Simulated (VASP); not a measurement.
# B3As4: single point with PBE

B3As4:

```xyz
7
Lattice="4.7690 0.0000 0.0000 0.0000 4.7690 0.0000 0.0000 0.0000 4.7690" Properties=species:S:1:pos:R:3 pbc="T T T"
B     2.3845    0.0000    2.3845
B     0.0000    2.3845    2.3845
B     2.3845    2.3845    0.0000
As    3.5883    3.5883    1.1807
As    1.1807    1.1807    1.1807
As    3.5883    1.1807    3.5883
As    1.1807    3.5883    3.5883
```

```
Program                 : VASP 6.6.1
Task                    : single point
Functional              : PBE
Potentials or basis     : VASP PAW PBE potentials, release 64 (B, As)
Cutoff                  : 420 eV
k mesh                  : 6 × 6 × 6
Occupations             : gaussian, width 0.1 eV
Spin                    : no spin polarisation
Dipole correction       : no
k mesh for the DOS      : 9 × 9 × 9
Occupations for the DOS : tetrahedron
Further INCAR settings  : ALGO = Normal; EDIFF = 1e-06
```

| Quantity | Value |
| --- | --- |
| Valence electrons inside the program's atomic spheres | B 1.81; As 2.81 |

Levels at points of the mesh, in eV from the Fermi level:
```csv
k point,band 11,band 12,band 13,band 14,band 15,band 16,band 17,band 18
"(0.00, 0.00, 0.00)",-2.61,-2.61,-2.61,1.25,1.25,1.25,1.76,1.76
```

It took 51 s on 1 thread of Intel Xeon 8481C (shared host), peak memory 0.19 GiB.

Caveat: an odd number of electrons without spin polarisation forces a metal; a magnetic or distorted state may lie lower.
